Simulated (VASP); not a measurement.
# PbO (P4/nmm) in VASP: electric field gradients with r2SCAN

Aim: the electric field gradients of PbO with r2SCAN.

Program: VASP 6.6.1. These are calculated values, not measurements. Logs are shortened: lines on timing, memory, paths and dates and some standing lists are left out, and cuts for length are marked.

### Step 1. The cell of the first run

It takes space group P4/nmm (No. 129, tetragonal). Conventional cell: a = 3.974 Å, b = 3.974 Å, c = 5.022 Å, α = 90.00°, β = 90.00°, γ = 90.00°. Within 3.1 Å of Pb (site symmetry 4mm) lie 4 O at 2.32 Å. O (site symmetry -4m2) has 4 Pb at 2.32 Å and 4 O at 2.81 Å within 3.1 Å.

### Step 2. Electric field gradients, r2SCAN

Input file POSCAR:

```
PbO
1.0
    3.9744000000      0.0000000000      0.0000000000
    0.0000000000      3.9744000000      0.0000000000
    0.0000000000      0.0000000000      5.0220000000
Pb O
2 2
Direct
    0.0000000000      0.5000000000      0.2402618821
    0.5000000000      0.0000000000      0.7597381179
    0.0000000000      0.0000000000      0.0000000000
    0.5000000000      0.5000000000      0.0000000000
```

Input file INCAR.step1:

```
SYSTEM = PbO
  PREC = Accurate
  ENCUT = 1100
  ISMEAR = -1
  SIGMA = 0.02
  LREAL = .False.
  LASPH = .True.
  NELM = 120
  NBANDS = 28
  GGA = PE
  ALGO = Normal
  EDIFF = 1E-5
  LWAVE = .True.
  LCHARG = .False.
  GGA_COMPAT = .False.
```

Input file INCAR.step2:

```
SYSTEM = PbO
  PREC = Accurate
  ENCUT = 1100
  EDIFF = 1E-8
  ISMEAR = -1
  SIGMA = 0.02
  LREAL = .False.
  LASPH = .True.
  NELM = 120
  ALGO = Normal
  ISIF = 2
  LWAVE = .False.
  LCHARG = .False.
  METAGGA = R2SCAN
  LMIXTAU = .True.
  LEFG = .True.
  NBANDS = 28
  ISTART = 1
  GGA_COMPAT = .False.
```

Input file KPOINTS:

```
regular mesh
0
Gamma
  6 6 5
  0 0 0
```

Potentials or basis: VASP PAW PBE potentials, release 64 (Pb_d, O_h).

Started as:

```
cat potpaw_PBE.64/Pb_d/POTCAR potpaw_PBE.64/O_h/POTCAR > POTCAR
cp INCAR.step1 INCAR
mpirun -np 1 vasp_std > vasp.out
cp INCAR.step2 INCAR
mpirun -np 1 vasp_std > vasp.out
```

OUTCAR:

```text
SYSTEM = PbO
   PREC = Accurate
   ENCUT = 1100
   EDIFF = 1E-8
   ISMEAR = -1
   LREAL = .False.
   LASPH = .True.
   NELM = 120
   ISIF = 2
   METAGGA = R2SCAN
   ISTART = 1

 ion  position               nearest neighbor table
   1  0.000  0.500  0.240-   3 2.32   4 2.32   3 2.32   4 2.32   2 3.70   2 3.70   2 3.70   2 3.70
                             2 3.83   2 3.83   2 3.83   2 3.83
   2  0.500  0.000  0.760-   3 2.32   4 2.32   4 2.32   3 2.32   1 3.70   1 3.70   1 3.70   1 3.70
                             1 3.83   1 3.83   1 3.83   1 3.83
   3  0.000  0.000  0.000-   1 2.32   2 2.32   1 2.32   2 2.32
   4  0.500  0.500  0.000-   1 2.32   2 2.32   2 2.32   1 2.32

  LATTYP: Found a simple tetragonal cell.
 ALAT       =     3.9744000000
 C/A-ratio  =     1.2635869565

  Lattice vectors:

 A1 = (   3.9744000000,   0.0000000000,   0.0000000000)
 A2 = (   0.0000000000,   3.9744000000,   0.0000000000)
 A3 = (   0.0000000000,   0.0000000000,   5.0220000000)

Analysis of symmetry for initial positions (statically):
=====================================================================
 Subroutine PRICEL returns:
 Original cell was already a primitive cell.

 Routine SETGRP: Setting up the symmetry group for a
 simple tetragonal supercell.

 Subroutine GETGRP returns: Found 16 space group operations
 (whereof  8 operations were pure point group operations)
 out of a pool of 16 trial point group operations.

The static configuration has the point symmetry D_2d.
 The point group associated with its full space group is D_4h.

Analysis of symmetry for dynamics (positions and initial velocities):
=====================================================================
 Subroutine PRICEL returns:
 Original cell was already a primitive cell.

 Routine SETGRP: Setting up the symmetry group for a
 simple tetragonal supercell.

 Subroutine GETGRP returns: Found 16 space group operations
 (whereof  8 operations were pure point group operations)
 out of a pool of 16 trial point group operations.

The dynamic configuration has the point symmetry D_2d.
 The point group associated with its full space group is D_4h.

 Subroutine INISYM returns: Found 16 space group operations
 (whereof  8 operations are pure point group operations),
 and found     1 'primitive' translations

----------------------------------------------------------------------------------------

                                     Primitive cell

  volume of cell :      79.3268

  direct lattice vectors                    reciprocal lattice vectors
     3.974400000  0.000000000  0.000000000     0.251610306  0.000000000  0.000000000
     0.000000000  3.974400000  0.000000000     0.000000000  0.251610306  0.000000000
     0.000000000  0.000000000  5.022000000     0.000000000  0.000000000  0.199123855

  length of vectors
     3.974400000  3.974400000  5.022000000     0.251610306  0.251610306  0.199123855

  position of ions in fractional coordinates (direct lattice)
     0.000000000  0.500000000  0.240261882
     0.500000000  0.000000000  0.759738118
     0.000000000  0.000000000  0.000000000
     0.500000000  0.500000000  0.000000000

  ion indices of the primitive-cell ions
   primitive index   ion index
                 1           1
                 2           2
                 3           3
                 4           4

----------------------------------------------------------------------------------------

 KPOINTS: regular mesh

Automatic generation of k-mesh.
 Grid dimensions read from file:
 generate k-points for:    6    6    5

 Generating k-lattice:

  Cartesian coordinates                     Fractional coordinates (reciprocal lattice)
     0.041935051  0.000000000  0.000000000     0.166666667  0.000000000  0.000000000
     0.000000000  0.041935051  0.000000000     0.000000000  0.166666667  0.000000000
[... 46 lines left out ...]
   NGX,Y,Z   is equivalent  to a cutoff of  20.08, 20.08, 17.88 a.u.
   NGXF,Y,Z  is equivalent  to a cutoff of  40.16, 40.16, 35.75 a.u.
 SYSTEM =  PbO
   PREC   = accura    normal or accurate (medium, high low for compatibility)
   ISTART =      1    job   : 0-new  1-cont  2-samecut
   ICHARG =      0    charge: 1-file 2-atom 10-const
   ISPIN  =      1    spin polarized calculation?
   LNONCOLLINEAR =      F non collinear calculations
   LSORBIT =      F    spin-orbit coupling
   LASPH  =      T    aspherical Exc in radial PAW
   ENCUT  = 1100.0 eV  80.85 Ry    8.99 a.u.  10.75 10.75 13.58*2*pi/ulx,y,z
   NELM   =    120;   NELMIN=  2; NELMDL=  0     # of ELM steps
   EDIFF  = 0.1E-07   stopping-criterion for ELM
   LREAL  =      F    real-space projection
   EDIFFG = 0.1E-06   stopping-criterion for IOM
   NSW    =      0    number of steps for IOM
   IBRION =     -1    ionic relax: 0-MD 1-quasi-New 2-CG
   NFREE  =      0    steps in history (QN), initial steepest desc. (CG)
   ISIF   =      2    stress and relaxation
   ISYM   =      2    0-nonsym 1-usesym 2-fastsym
   POTIM  = 0.5000    time-step for ionic-motion
   TEBEG  =    0.0;   TEEND  =   0.0 temperature during run
   PSTRESS=    0.0 pullay stress
   NELECT =      40.0000    total number of electrons
   NUPDOWN=      -1.0000    fix difference up-down
   EMIN   =  10.00;   EMAX   =-10.00  energy-range for DOS
   EFERMI =   0.00;   METHOD = LEGACY
   ISMEAR =    -1;   SIGMA  =   0.02  broadening in eV -4-tet -1-fermi 0-gaus
   EFERMI_NEDOS =   21; number of points for ismear=-14 and -15
   IALGO  =     38    algorithm
   IMIX   =      4    mixing-type and parameters
     AMIX     =   0.40;   BMIX     =  1.00
     AMIX_MAG =   1.60;   BMIX_MAG =  1.00
  volume/ion in A,a.u.               =      19.83       133.83
  Fermi-wavevector in a.u.,A,eV,Ry     =   1.303031  2.462372 23.101207  1.697891
  Thomas-Fermi vector in A             =   2.434060
   LORBIT       =      0    0 simple, 1 ext, 2 COOP (PROOUT), +10 PAW based schemes
   METAGGA = R2SCAN    functional components
   LHFCALC =     F    Hartree Fock is set to
   AEXX    =    0.0000 exact exchange contribution
   IVDW    =     0    specifies the selected vdW correction
   LEPSILON=     F    determine dielectric tensor
   LRPA    =     F    only Hartree local field effects (RPA)
 non-spin polarized calculation
  energy-cutoff  :     1100.00
  volume of cell :       79.33
 maximum number of plane-waves:      6608
 NGX is ok and might be reduce to    48

 number of electron      39.9999999 magnetization

 Free energy of the ion-electron system (eV)
  ---------------------------------------------------
  ext. energy  EPLUGINS =         0.00000000
  ---------------------------------------------------
  free energy    TOTEN  =      -129.51216545 eV

  energy without entropy =     -129.51216545  energy(sigma->0) =     -129.51216545

 E-fermi :   5.5471     XC(G=0): -10.4788

 val. band max:        5.1289931675   @ k =   0.0000   0.0000   0.0000
 cond. band min:       6.5530243129   @ k =   0.5000   0.5000   0.0000
 fundamental gap:      1.4240311454
 Fermi energy:         5.5470982656

 k-point     1 :       0.0000    0.0000    0.0000
  band No.  band energies     occupation
      1     -14.2616      2.00000
      2     -13.6314      2.00000
      3     -11.4438      2.00000
      4     -11.4438      2.00000
      5     -11.3778      2.00000
      6     -11.3755      2.00000
[... 733 lines left out ...]
     27      15.1855      0.00000
     28      15.1855      0.00000

 [... further k-points ...]

------------------------ aborting loop because EDIFF is reached ----------------------------------------

  FORCE on cell =-STRESS in cart. coord.  units (eV):
  Direction    XX          YY          ZZ          XY          YZ          ZX
  --------------------------------------------------------------------------------------
  -------------------------------------------------------------------------------------
  Total        0.4920134      0.4920134      0.0250603      0.0000000      0.0000000      0.0000000
  in kB        9.9372821      9.9372821      0.5061478      0.0000000      0.0000000      0.0000000
  external PRESSURE =       6.7935707 kB  Pullay stress =       0.0000000 kB

 VOLUME and BASIS-vectors are now :
 -----------------------------------------------------------------------------
  energy-cutoff  :     1100.00
  volume of cell :       79.33
      direct lattice vectors                 reciprocal lattice vectors
     3.974400000  0.000000000  0.000000000     0.251610306  0.000000000  0.000000000
     0.000000000  3.974400000  0.000000000     0.000000000  0.251610306  0.000000000
     0.000000000  0.000000000  5.022000000     0.000000000  0.000000000  0.199123855

 POSITION                                       TOTAL-FORCE (eV/Angst)
 -----------------------------------------------------------------------------------
      0.00000      1.98720      1.20660         0.000000      0.000000     -0.281616
      1.98720      0.00000      3.81540         0.000000      0.000000      0.281616
      0.00000      0.00000      0.00000         0.000000      0.000000      0.000000
      1.98720      1.98720      0.00000        -0.000000      0.000000      0.000000
 -----------------------------------------------------------------------------------
    total drift:                                0.000000      0.000000     -0.000000

  FREE ENERGIE OF THE ION-ELECTRON SYSTEM (eV)
  ---------------------------------------------------
  free  energy   TOTEN  =      -129.5121654485 eV

  energy  without entropy=     -129.5121654484  energy(sigma->0) =     -129.51216545

 Electric field gradients (V/A^2)
---------------------------------------------------------------------
 ion       V_xx      V_yy      V_zz      V_xy      V_xz      V_yz
---------------------------------------------------------------------
   1     137.427   137.427  -274.853     0.000     0.000     0.000
   2     137.427   137.427  -274.853    -0.000     0.000    -0.000
   3      -1.389    -1.389     2.777     0.000    -0.000    -0.000
   4      -1.389    -1.389     2.777     0.000     0.000    -0.000
---------------------------------------------------------------------

 Electric field gradients after diagonalization (V/A^2)
 (convention: |V_zz| > |V_xx| > |V_yy|)
----------------------------------------------------------------------
 ion       V_xx      V_yy      V_zz     asymmetry (V_yy - V_xx)/ V_zz
----------------------------------------------------------------------
   1     137.427   137.427  -274.853       0.000
   2     137.427   137.427  -274.853       0.000
   3      -1.389    -1.389     2.777       0.000
   4      -1.389    -1.389     2.777       0.000
----------------------------------------------------------------------

           NMR quadrupolar parameters

 Cq : quadrupolar parameter    Cq=e*Q*V_zz/h
 eta: asymmetry parameters     (V_yy - V_xx)/ V_zz
 Q  : nuclear electric quadrupole moment in mb (millibarn)
----------------------------------------------------------------------
 ion       Cq(MHz)       eta       Q (mb)
----------------------------------------------------------------------
   1      -0.665       0.000       1.000
   2      -0.665       0.000       1.000
   3       0.007       0.000       1.000
   4       0.007       0.000       1.000
----------------------------------------------------------------------
```

Run time: 12 min. Hardware: 1 thread of Intel Xeon Platinum 8259CL at 2.50GHz (Skylake/Cascade Lake), shared host; peak memory 0.49 GiB.

Results:

| Property | Result |
| --- | --- |
| Free energy | -129.5122 eV |
| Pressure | 0.7 GPa |
| Largest force | 0.282 eV/Å |
| Band gap on the k mesh | 1.42 eV (least direct gap 2.51 eV) |
| Largest electric field gradient by atom | Pb -274.9; O +2.8 V/Å² |

Forces on the atoms (eV/Å):
```
Pb   0.000  0.000 -0.282
Pb   0.000  0.000  0.282
O    0.000  0.000  0.000
O    0.000  0.000  0.000
```

Levels at points of the mesh, in eV from the valence-band top:
```tsv
k point	band 18	band 19	band 20	band 21	band 22	band 23
(0.00, 0.00, 0.00)	-1.71	-1.71	0.00	2.83	5.94	5.94
(0.50, 0.00, 0.00)	-3.07	-1.77	-1.77	3.72	3.72	7.07
(0.50, 0.50, 0.00)	-1.81	-1.08	-1.08	1.42	1.42	5.61
```

Electric field gradients, principal values (V/Å²):
```tsv
atom	least	middle	greatest (by size)
1 Pb	137.427	137.427	-274.853
2 Pb	137.427	137.427	-274.853
3 O	-1.389	-1.389	2.777
4 O	-1.389	-1.389	2.777
```

Caveat: without QUAD_EFG the Cq values of the log hold for a quadrupole moment of 1 mb, not for the nuclei; the PAW data sets were made with another functional, which shifts forces and pressure a little; spin-orbit coupling is left out, which moves the levels of the heavy elements. A k mesh can miss the band edges.
